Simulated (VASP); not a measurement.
A run of VASP 6.6.1 is set up as follows.

INCAR

```
PREC     = Accurate       # precision mode
ENCUT    = 400            # plane-wave cutoff, eV
EDIFF    = 1E-6           # SCF threshold, eV
ISMEAR   = 0              # smearing method
SIGMA    = 0.1            # smearing width, eV
LREAL    = False          # projectors in reciprocal space
LASPH    = True           # aspherical terms in the spheres
NELM     = 120            # most SCF steps
ALGO     = Normal         # electronic algorithm
ISIF     = 2              # what is computed and relaxed
LWAVE    = False          # write WAVECAR
LCHARG   = False          # write CHGCAR
LDIPOL   = True         
IDIPOL   = 3            
DIPOL    = 0.5 0.5 0.500
GGA      = PE             # functional
IVDW     = 12             # dispersion correction
NBANDS   = 20             # bands
GGA_COMPAT= False        
NELMDL   = -8
```

KPOINTS

```
Automatic mesh
0
Gamma
  15 15 1
```

File POSCAR:

```
Te2Mo
1.0
    3.4440000000      0.0000000000      0.0000000000
   -1.7220000000      2.9825914906      0.0000000000
    0.0000000000      0.0000000000     32.0000000000
Mo Te
1 2
Direct
    0.0000000000      0.0000000000      0.5000000000
    0.3333333333      0.6666666667      0.5586718750
    0.6666666667      0.3333333333      0.4413281250
```

Potentials or basis: VASP PAW PBE potentials, release 64 (Mo_sv, Te).

Command:

```console
$ cat potpaw_PBE.64/Mo_sv/POTCAR potpaw_PBE.64/Te/POTCAR > POTCAR
$ mpirun -np 1 vasp_std > vasp.out
```

Q: Estimate the largest force.

A: 0.022 eV/Å.

Q: What does it give for the band gap on the k mesh?

A: Zero (bands 13 and 14 overlap by 0.07 eV).

Q: Predict the dispersion energy per atom.

A: -0.410 eV.

Forces on the atoms (eV/Å):
```
Mo   0.000  0.000  0.000
Te   0.000  0.000  0.022
Te   0.000  0.000 -0.022
```

Caveat: spin-orbit coupling is left out, which moves the levels of the heavy elements.

Cost: the PBE+D3(BJ) single point behind this (3 atoms in its input) took 2.9 min of wall time on one MPI rank of Intel Xeon 8481C. The host was shared, so the time is rough.
